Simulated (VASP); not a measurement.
# SnSe2 in VASP: single point with PBEsol

Aim: the single point of SnSe2 with PBEsol.

All numbers are computed with VASP 6.6.1; they aren't measurements. Logs are shortened: lines on timing, memory, paths and dates and some standing lists are left out, and cuts for length are marked.

## Step 1: The cell of the first run

The cell holds a sheet with vacuum, 3 atoms: a = 3.767 Å, b = 3.767 Å, c = 19.188 Å, α = 90.00°, β = 90.00°, γ = 120.00°.

## Step 2: Single point, PBEsol

Input file INCAR:

```
SYSTEM = SnSe2
  PREC = Accurate
  ENCUT = 400
  EDIFF = 1E-6
  ISMEAR = 0
  SIGMA = 0.03
  LREAL = .False.
  LASPH = .True.
  NELM = 120
  ALGO = Normal
  ISIF = 2
  LWAVE = .False.
  LCHARG = .False.
  LDIPOL = .True.
  IDIPOL = 3
  DIPOL = 0.5 0.5 0.500
  GGA = PS
  NBANDS = 20
  GGA_COMPAT = .False.
  NELMDL = -8
```

Input file KPOINTS:

```
Automatic mesh
0
Gamma
  12 12 1
  0 0 0
```

Input file POSCAR:

```
SnSe2
1.0
    3.7668474098      0.0000000000      0.0000000000
   -1.8834237049      3.2621855490      0.0000000000
    0.0000000000      0.0000000000     19.1880281865
Se Sn
2 1
Direct
    0.3333333333      0.6666666667      0.4169266337
    0.6666666667      0.3333333333      0.5830733663
    0.0000000000      0.0000000000      0.5000000000
```

Potentials or basis: VASP PAW PBE potentials, release 64 (Se, Sn_d).

Launch:

```sh
$ cat potpaw_PBE.64/Se/POTCAR potpaw_PBE.64/Sn_d/POTCAR > POTCAR
$ mpirun -np 1 vasp_std > vasp.out
```

OUTCAR:

```text
SYSTEM = SnSe2
   PREC = Accurate
   ENCUT = 400
   EDIFF = 1E-6
   ISMEAR = 0
   LREAL = .False.
   LASPH = .True.
   NELM = 120
   ISIF = 2
   GGA = PS
   NELMDL = -8

 ion  position               nearest neighbor table
   1  0.333  0.667  0.417-   3 2.70   3 2.70   3 2.70
   2  0.667  0.333  0.583-   3 2.70   3 2.70   3 2.70
   3  0.000  0.000  0.500-   1 2.70   2 2.70   1 2.70   2 2.70   2 2.70   1 2.70

  LATTYP: Found a hexagonal cell.
 ALAT       =     3.7668474098
 C/A-ratio  =     5.0939223438

  Lattice vectors:

 A1 = (   3.7668474098,   0.0000000000,   0.0000000000)
 A2 = (  -1.8834237049,   3.2621855490,   0.0000000000)
 A3 = (   0.0000000000,   0.0000000000,  19.1880281865)

Analysis of symmetry for initial positions (statically):
=====================================================================
 Subroutine PRICEL returns:
 Original cell was already a primitive cell.

 Routine SETGRP: Setting up the symmetry group for a
 hexagonal supercell.

 Subroutine GETGRP returns: Found 12 space group operations
 (whereof 12 operations were pure point group operations)
 out of a pool of 24 trial point group operations.

The static configuration has the point symmetry D_3d.

Analysis of symmetry for dynamics (positions and initial velocities):
=====================================================================
 Subroutine PRICEL returns:
 Original cell was already a primitive cell.

 Routine SETGRP: Setting up the symmetry group for a
 hexagonal supercell.

 Subroutine GETGRP returns: Found 12 space group operations
 (whereof 12 operations were pure point group operations)
 out of a pool of 24 trial point group operations.

The dynamic configuration has the point symmetry D_3d.

 Subroutine INISYM returns: Found 12 space group operations
 (whereof 12 operations are pure point group operations),
 and found     1 'primitive' translations

----------------------------------------------------------------------------------------

                                     Primitive cell

  volume of cell :     235.7855

  direct lattice vectors                    reciprocal lattice vectors
     3.766847410  0.000000000  0.000000000     0.265473987  0.153271478  0.000000000
    -1.883423705  3.262185549  0.000000000     0.000000000  0.306542956  0.000000000
     0.000000000  0.000000000 19.188028186     0.000000000  0.000000000  0.052115829

  length of vectors
     3.766847410  3.766847410 19.188028186     0.306542956  0.306542956  0.052115829

  position of ions in fractional coordinates (direct lattice)
     0.333333333  0.666666667  0.416926634
     0.666666667  0.333333333  0.583073366
     0.000000000  0.000000000  0.500000000

  ion indices of the primitive-cell ions
   primitive index   ion index
                 1           1
                 2           2
                 3           3

----------------------------------------------------------------------------------------

 KPOINTS: Automatic mesh

Automatic generation of k-mesh.
 Grid dimensions read from file:
 generate k-points for:   12   12    1

 Generating k-lattice:

  Cartesian coordinates                     Fractional coordinates (reciprocal lattice)
     0.022122832  0.012772623  0.000000000     0.083333333  0.000000000  0.000000000
     0.000000000  0.025545246  0.000000000     0.000000000  0.083333333  0.000000000
     0.000000000  0.000000000  0.052115829     0.000000000  0.000000000  1.000000000

  Length of vectors
     0.025545246  0.025545246  0.052115829

  Shift w.r.t. Gamma in fractional coordinates (k-lattice)
     0.000000000  0.000000000  0.000000000

 Subroutine IBZKPT returns following result:
 ===========================================

 Found     19 irreducible k-points:

 Following reciprocal coordinates:
            Coordinates               Weight
  0.000000  0.000000  0.000000      1.000000
  0.083333 -0.000000  0.000000      6.000000
  0.166667 -0.000000  0.000000      6.000000
  0.250000 -0.000000  0.000000      6.000000
  0.333333 -0.000000  0.000000      6.000000
  0.416667  0.000000  0.000000      6.000000
[... 11 lines left out ...]
  0.333333  0.250000  0.000000     12.000000
  0.333333  0.333333  0.000000      2.000000
   k-points           NKPTS =     19   k-points in BZ     NKDIM =     19   number of bands    NBANDS=     20
   number of dos      NEDOS =    301   number of ions     NIONS =      3
   total plane-waves  NPLWV =  98784
   dimension x,y,z NGX =    28 NGY =   28 NGZ =  126
   dimension x,y,z NGXF=    56 NGYF=   56 NGZF=  252
   ions per type =               2   1
   NGX,Y,Z   is equivalent  to a cutoff of  12.36, 12.36, 10.92 a.u.
   NGXF,Y,Z  is equivalent  to a cutoff of  24.72, 24.72, 21.83 a.u.
 SYSTEM =  SnSe2
   PREC   = accura    normal or accurate (medium, high low for compatibility)
   ISTART =      0    job   : 0-new  1-cont  2-samecut
   ICHARG =      2    charge: 1-file 2-atom 10-const
   ISPIN  =      1    spin polarized calculation?
   LNONCOLLINEAR =      F non collinear calculations
   LSORBIT =      F    spin-orbit coupling
   LASPH  =      T    aspherical Exc in radial PAW
   ENCUT  =  400.0 eV  29.40 Ry    5.42 a.u.   6.14  6.14 31.29*2*pi/ulx,y,z
   NELM   =    120;   NELMIN=  2; NELMDL= -8     # of ELM steps
   EDIFF  = 0.1E-05   stopping-criterion for ELM
   LREAL  =      F    real-space projection
   EDIFFG = 0.1E-04   stopping-criterion for IOM
   NSW    =      0    number of steps for IOM
   IBRION =     -1    ionic relax: 0-MD 1-quasi-New 2-CG
   NFREE  =      0    steps in history (QN), initial steepest desc. (CG)
   ISIF   =      2    stress and relaxation
   ISYM   =      2    0-nonsym 1-usesym 2-fastsym
   POTIM  = 0.5000    time-step for ionic-motion
   TEBEG  =    0.0;   TEEND  =   0.0 temperature during run
   PSTRESS=    0.0 pullay stress
   NELECT =      26.0000    total number of electrons
   NUPDOWN=      -1.0000    fix difference up-down
   EMIN   =  10.00;   EMAX   =-10.00  energy-range for DOS
   EFERMI =   0.00;   METHOD = LEGACY
   ISMEAR =     0;   SIGMA  =   0.03  broadening in eV -4-tet -1-fermi 0-gaus
   EFERMI_NEDOS =   21; number of points for ismear=-14 and -15
   IALGO  =     38    algorithm
   IMIX   =      4    mixing-type and parameters
     AMIX     =   0.40;   BMIX     =  1.00
     AMIX_MAG =   1.60;   BMIX_MAG =  1.00
  volume/ion in A,a.u.               =      78.60       530.39
  Fermi-wavevector in a.u.,A,eV,Ry     =   0.785043  1.483517  8.385175  0.616293
  Thomas-Fermi vector in A             =   1.889299
   LORBIT       =      0    0 simple, 1 ext, 2 COOP (PROOUT), +10 PAW based schemes
   GGA     = PS    functional components
   LHFCALC =     F    Hartree Fock is set to
   AEXX    =    0.0000 exact exchange contribution
   IVDW    =     0    specifies the selected vdW correction
   LEPSILON=     F    determine dielectric tensor
   LRPA    =     F    only Hartree local field effects (RPA)
 non-spin polarized calculation
 Gauss-broadening in eV      SIGMA  =   0.03
  energy-cutoff  :      400.00
  volume of cell :      235.79
 maximum number of plane-waves:      4304
 NGX is ok and might be reduce to    28

 dipolmoment           0.000000      0.000000      0.000000 electrons x Angstroem

 number of electron      25.9999999 magnetization

 dipolmoment           0.000000      0.000000     -0.000000 electrons x Angstroem

 Free energy of the ion-electron system (eV)
  ---------------------------------------------------
  ext. energy  EPLUGINS =         0.00000000
  ---------------------------------------------------
  free energy    TOTEN  =       -12.91866215 eV

  energy without entropy =      -12.91866215  energy(sigma->0) =      -12.91866215

 E-fermi :  -2.5086     XC(G=0):  -3.6292

 val. band max:       -2.6461431542   @ k =   0.0833  -0.0000   0.0000
 cond. band min:      -1.9300904521   @ k =   0.5000  -0.0000   0.0000
 fundamental gap:      0.7160527021
 Fermi energy:        -2.5085811105

 k-point     1 :       0.0000    0.0000    0.0000
  band No.  band energies     occupation
      1     -23.7740      2.00000
      2     -23.7740      2.00000
      3     -23.7277      2.00000
      4     -23.7153      2.00000
      5     -23.7153      2.00000
      6     -16.4680      2.00000
[... 12 lines left out ...]
     19       3.0198      0.00000
     20       3.8441      0.00000

 k-point     2 :       0.0833   -0.0000    0.0000
  band No.  band energies     occupation
      1     -23.7771      2.00000
      2     -23.7708      2.00000
      3     -23.7255      2.00000
      4     -23.7176      2.00000
      5     -23.7152      2.00000
      6     -16.3967      2.00000
[... 12 lines left out ...]
     19       3.0899      0.00000
     20       3.9940      0.00000

 k-point     3 :       0.1667   -0.0000    0.0000
  band No.  band energies     occupation
      1     -23.7864      2.00000
      2     -23.7626      2.00000
      3     -23.7248      2.00000
      4     -23.7178      2.00000
      5     -23.7145      2.00000
      6     -16.1876      2.00000
[... 12 lines left out ...]
     19       3.4899      0.00000
     20       4.3143      0.00000

 k-point     4 :       0.2500   -0.0000    0.0000
  band No.  band energies     occupation
      1     -23.8006      2.00000
      2     -23.7535      2.00000
      3     -23.7320      2.00000
      4     -23.7112      2.00000
      5     -23.7082      2.00000
      6     -15.8575      2.00000
[... 314 lines left out ...]
 k-point    18 :       0.3333    0.2500    0.0000
  band No.  band energies     occupation
      1     -23.8042      2.00000
      2     -23.7728      2.00000
      3     -23.7273      2.00000
      4     -23.7104      2.00000
      5     -23.6903      2.00000
      6     -14.6044      2.00000
[... 12 lines left out ...]
     19       5.8606      0.00000
     20       5.9654      0.00000

 k-point    19 :       0.3333    0.3333    0.0000
  band No.  band energies     occupation
      1     -23.7890      2.00000
      2     -23.7890      2.00000
      3     -23.7179      2.00000
      4     -23.7179      2.00000
      5     -23.6914      2.00000
      6     -14.4032      2.00000
[... 12 lines left out ...]
     19       6.1031      0.00000
     20       6.1032      0.00000

------------------------ aborting loop because EDIFF is reached ----------------------------------------

 vacuum level on the upper side and lower side of the slab       (xc-potential included)        -0.115        -0.115

  FORCE on cell =-STRESS in cart. coord.  units (eV):
  Direction    XX          YY          ZZ          XY          YZ          ZX
  --------------------------------------------------------------------------------------
  -------------------------------------------------------------------------------------
  Total        0.6887594      0.6887594      0.1892525     -0.0000000      0.0000000      0.0000000
  in kB        4.6801641      4.6801641      1.2859831     -0.0000000      0.0000000      0.0000000
  external PRESSURE =       3.5487705 kB  Pullay stress =       0.0000000 kB

 VOLUME and BASIS-vectors are now :
 -----------------------------------------------------------------------------
  energy-cutoff  :      400.00
  volume of cell :      235.79
      direct lattice vectors                 reciprocal lattice vectors
     3.766847410  0.000000000  0.000000000     0.265473987  0.153271478  0.000000000
    -1.883423705  3.262185549  0.000000000     0.000000000  0.306542956  0.000000000
     0.000000000  0.000000000 19.188028186     0.000000000  0.000000000  0.052115829

 POSITION                                       TOTAL-FORCE (eV/Angst)
 -----------------------------------------------------------------------------------
     -0.00000      2.17479      8.00000         0.000000     -0.000000     -0.068538
      1.88342      1.08740     11.18803        -0.000000      0.000000      0.068538
      0.00000      0.00000      9.59401        -0.000000      0.000000      0.000000
 -----------------------------------------------------------------------------------
    total drift:                               -0.000000     -0.000000     -0.000000

  FREE ENERGIE OF THE ION-ELECTRON SYSTEM (eV)
  ---------------------------------------------------
  free  energy   TOTEN  =       -12.9186621506 eV

  energy  without entropy=      -12.9186621506  energy(sigma->0) =      -12.91866215

 vacuum level on the upper side and lower side of the slab         3.192         3.192
```

Wall time 95 s (1 thread of Intel Xeon 8481C, shared host); peak memory 0.3 GiB.

Results:

| Quantity | Value |
| --- | --- |
| Free energy | -12.9187 eV |
| Largest force | 0.069 eV/Å |
| Band gap on the k mesh | 0.72 eV (least direct gap 1.10 eV) |

Forces in eV/Å, atoms in the order of the input:
```
Se   0.000  0.000 -0.069
Se   0.000  0.000  0.069
Sn   0.000  0.000  0.000
```

Levels at points of the mesh, in eV from the valence-band top:
| k point | band 9 | band 10 | band 11 | band 12 | band 13 | band 14 | band 15 | band 16 | band 17 | band 18 |
| --- | --- | --- | --- | --- | --- | --- | --- | --- | --- | --- |
| (0.00, 0.00, 0.00) | -1.35 | -0.47 | -0.47 | -0.06 | -0.06 | 1.70 | 3.09 | 4.65 | 4.65 | 5.54 |
| (0.50, 0.00, 0.00) | -4.69 | -2.53 | -2.32 | -0.88 | -0.39 | 0.72 | 4.00 | 5.23 | 5.40 | 5.77 |

Caveat: semilocal functionals underestimate gaps, and a narrow one can read as zero; the PAW data sets were made with another functional, which shifts forces and pressure a little; spin-orbit coupling is left out, which moves the levels of the heavy elements.
